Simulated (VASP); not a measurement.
An input for VASP 6.6.1 (CaF2):

File INCAR:

```
PREC = Accurate
ENCUT = 600
EDIFF = 1E-6
ISMEAR = 0
SIGMA = 0.02
LREAL = False
LASPH = True
NELM = 120
ALGO = Normal
ISIF = 2
LWAVE = False
LCHARG = False
GGA = PS
NBANDS = 46
GGA_COMPAT = False
```

KPOINTS

```
Automatic mesh
0
Gamma
  9 9 4
```

File POSCAR:

```
CaF2
1.0
    4.0133718391      0.0000000000      0.0000000000
   -2.0066859695      3.4756819476      0.0000000000
    0.0000000000      0.0000000000      9.0477340256
F Ca
6 3
Direct
    0.0000000000      0.0000000000      0.0000000000
    0.3333330000      0.6666670000      0.1666646000
    0.6666670000      0.3333330000      0.3333399000
    0.0000000000      0.0000000000      0.5000045000
    0.3333330000      0.6666670000      0.6666691000
    0.6666670000      0.3333330000      0.8333337000
    0.6666670000      0.3333330000      0.0833323000
    0.3333330000      0.6666670000      0.4166722000
    0.0000000000      0.0000000000      0.7500014000
```

Potentials or basis: VASP PAW PBE potentials, release 64 (F, Ca_sv).

Launch:

```sh
$ cat potpaw_PBE.64/F/POTCAR potpaw_PBE.64/Ca_sv/POTCAR > POTCAR
$ mpirun -np 1 vasp_std > vasp.out
```

Q: What does the program do with it?

A: The run stopped without a result. It printed:

OUTCAR:

```text
PREC = Accurate
   ENCUT = 600
   EDIFF = 1E-6
   ISMEAR = 0
   LREAL = False
   LASPH = True
   NELM = 120
   ISIF = 2
   GGA = PS

[... 44 lines left out ...]
|     E        R     R  R     R  O     O  R     R     ###     ###     ###     |
|     E        R     R  R     R  O     O  R     R     ###     ###     ###     |
|     EEEEE    RRRRRR   RRRRRR   O     O  RRRRRR       #       #       #      |
|     E        R   R    R   R    O     O  R   R                               |
|     E        R    R   R    R   O     O  R    R      ###     ###     ###     |
|     EEEEEEE  R     R  R     R  OOOOOOO  R     R     ###     ###     ###     |
|                                                                             |
|     PRICELV: current lattice and primitive lattice are incommensurate       |
|     within SYMPREC.                                                         |
|                                                                             |
|       ---->  I REFUSE TO CONTINUE WITH THIS SICK JOB ... BYE!!! <----       |
|                                                                             |
 -----------------------------------------------------------------------------
```

On the terminal:

```text
POSCAR found type information on POSCAR F Ca
 POSCAR found :  2 types and       9 ions
[... 26 lines left out ...]

1
```

Cost: the PBEsol single point behind this (9 atoms in its input) lasted 1.3 s of wall time on one MPI rank of virtual AMD Turin. The host was shared with other jobs, which can slow a run.
